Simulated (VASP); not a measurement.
# Ni16O in VASP: further runs, part 2 of 2

VASP 6.6.1. Earlier steps stand in the parts before.

## Step 3: Single point, PBE+D3(BJ), collinear spin, ferromagnetic start

Contents of INCAR:

```
SYSTEM = Ni16O
PREC = Accurate
ENCUT = 520
EDIFF = 1E-7
ISMEAR = 0
SIGMA = 0.1
LREAL = Auto
LASPH = .True.
NELM = 150
ALGO = Normal
ISIF = 2
LWAVE = .False.
LCHARG = .False.
ISPIN = 2
MAGMOM = 0.75 0.75 0.75 0.75 0.81 0.81 0.81 0.81 0.81 0.81 0.81 0.81 0.75 0.75 0.75 0.75 2
LORBIT = 11
LMAXMIX = 4
LDIPOL = .True.
IDIPOL = 3
DIPOL = 0.5 0.5 0.470
GGA = PE
IVDW = 12
NBANDS = 101
KPAR = 4
```

Contents of KPOINTS:

```
regular mesh
0
Gamma
  6 6 1
  0 0 0
```

Contents of POSCAR:

```
Ni16O
1.0
    4.9188979732      0.0000000000      0.0000000000
   -2.4594489866      4.2598906034      0.0000000000
    0.0000000000      0.0000000000     25.0243950656
Ni O
16 1
Direct
    0.3333333333      0.1666666667      0.3396685505
    0.3333333333      0.6666666667      0.3396685505
    0.8333333333      0.1666666667      0.3396685505
    0.8333333333      0.6666666667      0.3396685505
    0.6666666667      0.3333333333      0.4199155129
    0.6666666667      0.8333333333      0.4199155129
    0.1666666667      0.3333333333      0.4199155129
    0.1666666667      0.8333333333      0.4199155129
    0.0002802856      0.4997197144      0.4996747467
    0.0002802856      0.0005605712      0.4996747467
    0.4994394288      0.4997197144      0.4996747467
    0.5000000000      0.0000000000      0.5011707261
    0.3366663358      0.6733326717      0.5826504274
    0.3366663358      0.1633336642      0.5826504274
    0.8333333333      0.6666666667      0.5784127542
    0.8266673283      0.1633336642      0.5826504274
    0.1666666667      0.3333333333      0.6273668615
```

Potentials or basis: VASP PAW PBE potentials, release 64 (Ni, O).

Launch:

```bash
cat potpaw_PBE.64/Ni/POTCAR potpaw_PBE.64/O/POTCAR > POTCAR
mpirun -np 4 vasp_std > vasp.out
```

OUTCAR:

```text
SYSTEM = Ni16O
   PREC = Accurate
   ENCUT = 520
   EDIFF = 1E-7
   ISMEAR = 0
   LREAL = Auto
   LASPH = .True.
   NELM = 150
   ISIF = 2
   ISPIN = 2
   LORBIT = 11
   GGA = PE
   IVDW = 12
 IVDW          = 12

 ion  position               nearest neighbor table
   1  0.333  0.167  0.340-   2 2.46   4 2.46   2 2.46   4 2.46   3 2.46   3 2.46   7 2.46   8 2.46
                             5 2.46
   2  0.333  0.667  0.340-   1 2.46   3 2.46   1 2.46   3 2.46   4 2.46   4 2.46   8 2.46   7 2.46
                             6 2.46
   3  0.833  0.167  0.340-   2 2.46   4 2.46   4 2.46   2 2.46   1 2.46   1 2.46   5 2.46   6 2.46
                             7 2.46
   4  0.833  0.667  0.340-   1 2.46   3 2.46   3 2.46   1 2.46   2 2.46   2 2.46   6 2.46   5 2.46
                             8 2.46
   5  0.667  0.333  0.420-   9 2.45  11 2.45   6 2.46   8 2.46   6 2.46   8 2.46   7 2.46   7 2.46
                             3 2.46   4 2.46   1 2.46  12 2.48
   6  0.667  0.833  0.420-  11 2.45  10 2.45   5 2.46   7 2.46   5 2.46   7 2.46   8 2.46   8 2.46
                             4 2.46   3 2.46   2 2.46  12 2.48
   7  0.167  0.333  0.420-  10 2.45  11 2.45   9 2.45   8 2.46   6 2.46   8 2.46   6 2.46   5 2.46
                             5 2.46   1 2.46   2 2.46   3 2.46
   8  0.167  0.833  0.420-   9 2.45  10 2.45   5 2.46   7 2.46   7 2.46   5 2.46   6 2.46   6 2.46
                             2 2.46   1 2.46   4 2.46  12 2.48
   9  0.000  0.500  0.500-  15 2.43   7 2.45   8 2.45   5 2.45  10 2.46  11 2.46  12 2.46  12 2.46
[... 1643 lines left out ...]
     0.000000000  0.000000000 25.024395066     0.000000000  0.000000000  0.039961006

 POSITION                                       TOTAL-FORCE (eV/Angst)
 -----------------------------------------------------------------------------------
      1.22972      0.70998      8.50000         0.024528     -0.014162      0.039235
     -0.00000      2.83993      8.50000        -0.000000      0.028323      0.039235
      3.68917      0.70998      8.50000        -0.024528     -0.014162      0.039235
      2.45945      2.83993      8.50000        -0.000000      0.000000     -0.037237
      2.45945      1.41996     10.50813        -0.000000     -0.030860     -0.020227
      1.22972      3.54991     10.50813        -0.026726      0.015430     -0.020227
[... 9 lines left out ...]
      3.66458      0.69578     14.58047        -0.048475     -0.027987     -0.040192
      0.00000      1.41996     15.69948        -0.000000      0.000000      0.097096
 -----------------------------------------------------------------------------------
    total drift:                               -0.000001      0.000001      0.000772

  FREE ENERGIE OF THE ION-ELECTRON SYSTEM (eV)
  ---------------------------------------------------
  free  energy   TOTEN  =       -95.4810469832 eV

  energy  without entropy=      -95.3414554698  energy(sigma->0) =      -95.41125123

 vacuum level on the upper side and lower side of the slab         5.432         4.696

 total charge

# of ion       s       p       d       tot
------------------------------------------
    1        0.500   0.405   8.316   9.221
    2        0.500   0.405   8.316   9.221
    3        0.500   0.405   8.316   9.221
    4        0.503   0.404   8.309   9.217
    5        0.508   0.527   8.325   9.360
    6        0.508   0.527   8.325   9.360
[... 9 lines left out ...]
   16        0.505   0.526   8.332   9.362
   17        1.583   3.341   0.000   4.925
--------------------------------------------------
tot          9.649  11.123 133.237 154.010

 magnetization (x)

# of ion       s       p       d       tot
------------------------------------------
    1       -0.008  -0.026   0.692   0.658
    2       -0.008  -0.026   0.692   0.658
    3       -0.008  -0.026   0.692   0.658
    4       -0.001  -0.025   0.731   0.704
    5       -0.006  -0.025   0.718   0.687
    6       -0.006  -0.025   0.718   0.687
[... 9 lines left out ...]
   16       -0.003  -0.014   0.580   0.563
   17        0.002   0.115   0.000   0.118
--------------------------------------------------
tot         -0.096  -0.242  10.969  10.631
```

OSZICAR:

```text
N       E                     dE             d eps       ncg     rms          rms(c)
DAV:   1     0.132899332213E+04    0.13290E+04   -0.74065E+04  2828   0.176E+03
DAV:   2     0.497541395428E+02   -0.12792E+04   -0.12280E+04  2828   0.393E+02
[... 13 lines left out ...]
DAV:  60    -0.897472947256E+02   -0.91046E-06   -0.44295E-09  1733   0.262E-04    0.410E-04
DAV:  61    -0.897472952477E+02   -0.52206E-06   -0.26369E-09  1693   0.245E-04    0.293E-04
DAV:  62    -0.897472958763E+02   -0.62860E-06   -0.18993E-09  1707   0.110E-04    0.239E-04
DAV:  63    -0.897472961172E+02   -0.24089E-06   -0.47365E-10  1688   0.110E-04    0.144E-04
DAV:  64    -0.897472962193E+02   -0.10208E-06    0.65491E-11  1617   0.642E-05    0.788E-05
DAV:  65    -0.897472962625E+02   -0.43248E-07    0.35193E-10  1593   0.497E-05
   1 F= -.95481047E+02 E0= -.95411251E+02  d E =-.139592E+00  mag=    10.4728
```

stdout:

```text
POSCAR found type information on POSCAR NiO
 POSCAR found :  2 types and      17 ions
 scaLAPACK will be used
 LDA part: xc-table for (Slater+PW92), standard interpolation
 POSCAR, INCAR and KPOINTS ok, starting setup
 FFT: planning ... GRIDC
 FFT: planning ... GRID_SOFT
 FFT: planning ... GRID
 WAVECAR not read
 entering main loop
```

Run time: 30 min. Hardware: 4 MPI ranks of Oxide Virtual Turin-like, shared host; peak memory 1.3 GiB.

Results:

| Item | Value |
| --- | --- |
| Free energy | -95.4810 eV |
| Largest force | 0.097 eV/Å |
| Net moment | 10.47 μB per cell |
| Site moments | Ni +0.66, +0.70, +0.69, +0.72, +0.56, +0.74 (each value once); O +0.12 μB |
| Valence electrons inside the program's atomic spheres | Ni 9.22, 9.36, 9.37, 9.35, 9.24 (each value once); O 4.92 |
| Dispersion energy per atom | -0.337 eV |

Forces on the atoms (eV/Å):
```
Ni   0.025 -0.014  0.039
Ni   0.000  0.028  0.039
Ni  -0.025 -0.014  0.039
Ni   0.000  0.000 -0.037
Ni   0.000 -0.031 -0.020
Ni  -0.027  0.015 -0.020
Ni   0.000  0.000 -0.023
Ni   0.027  0.015 -0.020
Ni  -0.001  0.001  0.004
Ni   0.000 -0.002  0.004
Ni   0.001  0.001  0.004
Ni   0.000  0.000  0.011
Ni   0.000  0.056 -0.040
Ni   0.048 -0.028 -0.040
Ni   0.000  0.000  0.002
Ni  -0.048 -0.028 -0.040
O    0.000  0.000  0.097
```

With open d or f shells a metallic result of PBE can be an artefact of self-interaction; +U or a hybrid may open a gap.
